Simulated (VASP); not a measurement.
# Ti3H in VASP: a series of runs, part 2 of 2

VASP 6.6.1. The steps go on from the part before.

**6. Single point, PBE**

The input, INCAR:

```
SYSTEM = Ti3H
ALGO = Normal ; DIPOL = 0.5 0.5 0.311
EDIFF = 1E-6 ; ENCUT = 520
GGA = PE ; IDIPOL = 3
ISIF = 2 ; ISMEAR = 0
LASPH = .TRUE. ; LCHARG = .FALSE.
LDIPOL = .TRUE. ; LREAL = .FALSE.
LWAVE = .FALSE. ; NBANDS = 47
NELM = 80 ; PREC = Accurate
SIGMA = 0.1
```

The input, KPOINTS:

```
k-points
0
G
  6 6 1
  0 0 0
```

The input, POSCAR:

```
Ti3H
1.0
    4.6037402166      0.0000000000      0.0000000000
   -2.3018701083      3.9869559800      0.0000000000
    0.0000000000      0.0000000000     22.4968207969
Ti H
6 2
Direct
    0.6666666667      0.3333333333      0.1778029010
    0.3333333333      0.6666666667      0.2195747826
    0.0000000000      0.0000000000      0.2613466643
    0.6666666667      0.3333333333      0.2980472831
    0.3333333333      0.6666666667      0.3304570154
    0.0000000000      0.0000000000      0.3776898467
    0.2592793429      0.7407206571      0.4119169051
    0.4073873238      0.5926126762      0.4119169051
```

Potentials or basis: VASP PAW PBE potentials, release 64 (Ti_sv, H).

Run with:

```
$ cat potpaw_PBE.64/Ti_sv/POTCAR potpaw_PBE.64/H/POTCAR > POTCAR
$ mpirun -np 1 vasp_std > vasp.out
```

OUTCAR:

```text
SYSTEM = Ti3H
   EDIFF = 1E-6
   ENCUT = 520
   GGA = PE
   ISIF = 2
   ISMEAR = 0
   LASPH = .TRUE.
   LREAL = .FALSE.
   NELM = 80
   PREC = Accurate

 ion  position               nearest neighbor table
   1  0.667  0.333  0.178-   4 2.71   2 2.82   2 2.82   2 2.82
   2  0.333  0.667  0.220-   5 2.49   1 2.82   1 2.82   3 2.82   1 2.82   3 2.82   3 2.82
   3  0.000  0.000  0.261-   6 2.62   4 2.78   4 2.78   4 2.78   2 2.82   2 2.82   2 2.82
   4  0.667  0.333  0.298-   1 2.71   5 2.76   5 2.76   5 2.76   3 2.78   3 2.78   3 2.78
   5  0.333  0.667  0.330-   2 2.49   4 2.76   4 2.76   4 2.76   6 2.86   6 2.86   6 2.86
   6  0.000  0.000  0.378-   3 2.62   5 2.86   5 2.86   5 2.86
   7  0.259  0.741  0.412-
   8  0.407  0.593  0.412-

  LATTYP: Found a hexagonal cell.
 ALAT       =     4.6037402166
 C/A-ratio  =     4.8866399359

  Lattice vectors:

 A1 = (   4.6037402166,   0.0000000000,   0.0000000000)
 A2 = (  -2.3018701083,   3.9869559800,   0.0000000000)
 A3 = (   0.0000000000,   0.0000000000,  22.4968207969)

Analysis of symmetry for initial positions (statically):
[... 189 lines left out ...]
      3     -56.7722      2.00000
      4     -56.6495      2.00000
      5     -56.5853      2.00000
      6     -56.4222      2.00000
[... 639 lines left out ...]
     46       1.1545      0.00000
     47       1.4241      0.00000

------------------------ aborting loop because EDIFF is reached ----------------------------------------

 vacuum level on the upper side and lower side of the slab       (xc-potential included)        -0.108         0.100

  FORCE on cell =-STRESS in cart. coord.  units (eV):
  Direction    XX          YY          ZZ          XY          YZ          ZX
  --------------------------------------------------------------------------------------
  -------------------------------------------------------------------------------------
  Total       -3.2459044     -4.0710320     -1.0549624     -0.7145815     -0.2758458      0.4777783
  in kB      -12.5942673    -15.7958027     -4.0933056     -2.7726110     -1.0702953      1.8538032
  external PRESSURE =     -10.8277919 kB  Pullay stress =       0.0000000 kB

 VOLUME and BASIS-vectors are now :
 -----------------------------------------------------------------------------
  energy-cutoff  :      520.00
  volume of cell :      412.93
      direct lattice vectors                 reciprocal lattice vectors
     4.603740217  0.000000000  0.000000000     0.217214689  0.125408959  0.000000000
    -2.301870108  3.986955980  0.000000000     0.000000000  0.250817918  0.000000000
     0.000000000  0.000000000 22.496820797     0.000000000  0.000000000  0.044450725

 POSITION                                       TOTAL-FORCE (eV/Angst)
 -----------------------------------------------------------------------------------
      2.30187      1.32899      4.00000        -0.049522      0.028591      0.041954
     -0.00000      2.65797      4.93973        -0.010224      0.005903      0.079438
      0.00000      0.00000      5.87947        -0.049164      0.028385     -0.519356
      2.30187      1.32899      6.70512         0.055487     -0.032035     -0.328742
     -0.00000      2.65797      7.43423        -0.224047      0.129354      1.567091
      0.00000      0.00000      8.49682         0.340634     -0.196665      0.214298
     -0.51139      2.95322      9.26682        -0.450532      0.260115     -0.546496
      0.51139      2.36272      9.26682         0.387369     -0.223648     -0.508187
 -----------------------------------------------------------------------------------
    total drift:                               -0.000001      0.000000      0.000443

  FREE ENERGIE OF THE ION-ELECTRON SYSTEM (eV)
  ---------------------------------------------------
  free  energy   TOTEN  =       -48.9558568465 eV

  energy  without entropy=      -48.8802608022  energy(sigma->0) =      -48.91805882

 vacuum level on the upper side and lower side of the slab         2.918         3.132
```

OSZICAR:

```text
N       E                     dE             d eps       ncg     rms          rms(c)
DAV:   1     0.828851409825E+03    0.82885E+03   -0.39687E+04  1566   0.147E+03
DAV:   2     0.600548753803E+02   -0.76880E+03   -0.75174E+03  1307   0.470E+02
DAV:   3    -0.397925744213E+02   -0.99847E+02   -0.98221E+02  2013   0.149E+02
[... 25 lines left out ...]
DAV:  29    -0.489558443387E+02   -0.72746E-05   -0.66783E-07  1004   0.306E-03    0.290E-03
DAV:  30    -0.489558500096E+02   -0.56709E-05   -0.52044E-07   996   0.233E-03    0.263E-03
DAV:  31    -0.489558538752E+02   -0.38655E-05   -0.44422E-07   972   0.256E-03    0.118E-03
DAV:  32    -0.489558565930E+02   -0.27178E-05   -0.47839E-07   980   0.188E-03    0.329E-04
DAV:  33    -0.489558568465E+02   -0.25353E-06   -0.87793E-08   884   0.125E-03
   1 F= -.48955857E+02 E0= -.48918059E+02  d E =-.755960E-01
```

stdout:

```text
POSCAR found type information on POSCAR TiH
 POSCAR found :  2 types and       8 ions
 scaLAPACK will be used
 LDA part: xc-table for (Slater+PW92), standard interpolation
 POSCAR, INCAR and KPOINTS ok, starting setup
 FFT: planning ... GRIDC
 FFT: planning ... GRID_SOFT
 FFT: planning ... GRID
 WAVECAR not read
 entering main loop
```

Run time: 6.4 min. Hardware: 1 thread of Intel Xeon 6975P-C (Granite Rapids), shared host; peak memory 0.55 GiB.

Results:

```
Free energy            : -48.9559 eV
Largest force          : 1.588 eV/Å
Band gap on the k mesh : zero (bands 37 and 38 overlap by 0.12 eV)
```

Forces on the atoms (eV/Å):
```
Ti  -0.050  0.029  0.042
Ti  -0.010  0.006  0.079
Ti  -0.049  0.028 -0.519
Ti   0.055 -0.032 -0.329
Ti  -0.224  0.129  1.567
Ti   0.341 -0.197  0.214
H   -0.451  0.260 -0.546
H    0.387 -0.224 -0.508
```

**7. Single point, PBE**

The input, INCAR:

```
ALGO = Normal
DIPOL = 0.5 0.5 0.318
EDIFF = 1E-6
ENCUT = 520
GGA = PE
IDIPOL = 3
ISIF = 2
ISMEAR = 0
LASPH = T
LCHARG = T
LDIPOL = T
LELF = T
LREAL = F
LVACPOTAV = T
LVHAR = T
LWAVE = F
NBANDS = 47
NELM = 100
PREC = Accurate
SIGMA = 0.1
```

The input, KPOINTS:

```
k-points
0
Gamma
  6 6 1
```

Edit POSCAR of step 6 so:

```diff
@@ -14,3 +14,3 @@
     0.0000000000      0.0000000000      0.3776898467
-    0.2592793429      0.7407206571      0.4119169051
-    0.4073873238      0.5926126762      0.4119169051
+    0.2592793429      0.7407206571      0.4403653692
+    0.4073873238      0.5926126762      0.4403653692
```

Run with:

```
$ cat potpaw_PBE.64/Ti_sv/POTCAR potpaw_PBE.64/H/POTCAR > POTCAR
$ mpirun -np 1 vasp_std > vasp.out
```

Wall time 6.6 min (1 thread of Intel Xeon 6975P-C (Granite Rapids), shared host); peak memory 0.56 GiB.

Results (log left out):

* Free energy: -47.8096 eV
* Largest force: 1.780 eV/Å
* Band gap on the k mesh: zero (bands 37 and 38 overlap by 0.23 eV)

Forces in eV/Å, atoms in the order of the input:
```
Ti   0.001 -0.001  0.073
Ti  -0.017  0.010  0.214
Ti  -0.022  0.013 -0.421
Ti   0.003 -0.002 -0.208
Ti  -0.056  0.033  1.701
Ti   0.083 -0.048  0.261
H    1.361 -0.786 -0.768
H   -1.353  0.781 -0.852
```

Levels at points of the mesh, in eV from the Fermi level:
```
           k point  band 34  band 35  band 36  band 37  band 38  band 39  band 40  band 41
(0.00, 0.00, 0.00)    -0.49    -0.48    -0.46    -0.23    -0.16    -0.03     0.00     0.54
(0.50, 0.00, 0.00)    -0.39    -0.33    -0.26    -0.08     0.00     0.24     0.41     0.48
(0.50, 0.50, 0.00)    -0.39    -0.37    -0.26    -0.08     0.02     0.36     0.37     0.41
```

**8. Overview**

| cell | gap on the mesh (eV) | largest force (eV/Å) |
| --- | --- | --- |
| as given, atomic positions A | none | 3.52 |
| as given, atomic positions B | none | 1.38 |
| as given, atomic positions C | none | 0.49 |
| as given, atomic positions D | none | 0.56 |
| as given, atomic positions E | none | 1.59 |
| as given, atomic positions F | none | 1.78 |

Alike in all rows: task single point; level PBE; potentials or basis VASP PAW PBE potentials, release 64 (Ti_sv, H); no spin polarisation; k mesh 6 × 6 × 1; cutoff (eV) 520; smearing gaussian 0.1 eV.

Total energies depend on the potentials used, so only differences within one code and one set of settings carry meaning.
